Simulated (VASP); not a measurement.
Write the native input for VASP 6.6.1 that does the following.

```yaml
Task: single point
Functional: PBEsol
Potentials_or_basis: VASP PAW PBE potentials, release 64 (Cu, Au)
Cutoff: 600 eV
k_mesh: 12 × 12 × 12
Occupations: fermi-dirac, width 0.05 eV
Spin: no spin polarisation
Dipole_correction: no
Further_INCAR_settings: ALGO = Normal; EDIFF = 1e-06; NBANDS = 30
```

The structure of CuAu3 lies in POSCAR:

```
CuAu3
1.0
    3.9738962241      0.0000000000      0.0000000000
    0.0000000000      3.9738962241      0.0000000000
    0.0000000000      0.0000000000      3.9738962241
Cu Au
1 3
Direct
    0.0000000000      0.0000000000      0.0000000000
    0.0000000000      0.5000000000      0.5000000000
    0.5000000000      0.0000000000      0.5000000000
    0.5000000000      0.5000000000      0.0000000000
```

One way to write it, as run:

INCAR

```
  PREC = Accurate
  ENCUT = 600
  EDIFF = 1E-6
  ISMEAR = -1
  SIGMA = 0.05
  LREAL = F
  LASPH = T
  NELM = 120
  ALGO = Normal
  ISIF = 2
  LWAVE = F
  LCHARG = F
  GGA = PS
  NBANDS = 30
  GGA_COMPAT = F
```

KPOINTS

```
Automatic mesh
0
Gamma
  12 12 12
```

Potentials or basis: VASP PAW PBE potentials, release 64 (Cu, Au).

Command:

```bash
$ cat potpaw_PBE.64/Cu/POTCAR potpaw_PBE.64/Au/POTCAR > POTCAR
$ mpirun -np 1 vasp_std > vasp.out
```

It gave:

The pressure is -0.1 GPa and the band gap on the k mesh is zero (bands 22 and 23 overlap by 2.16 eV).

Caveat: the PAW data sets were made with another functional, which shifts forces and pressure a little; spin-orbit coupling is left out, which moves the levels of the heavy elements.

Wall time 5.1 min on 1 thread of Oxide Virtual Turin-like Processor, with other jobs on the host, peak memory 0.27 GiB.
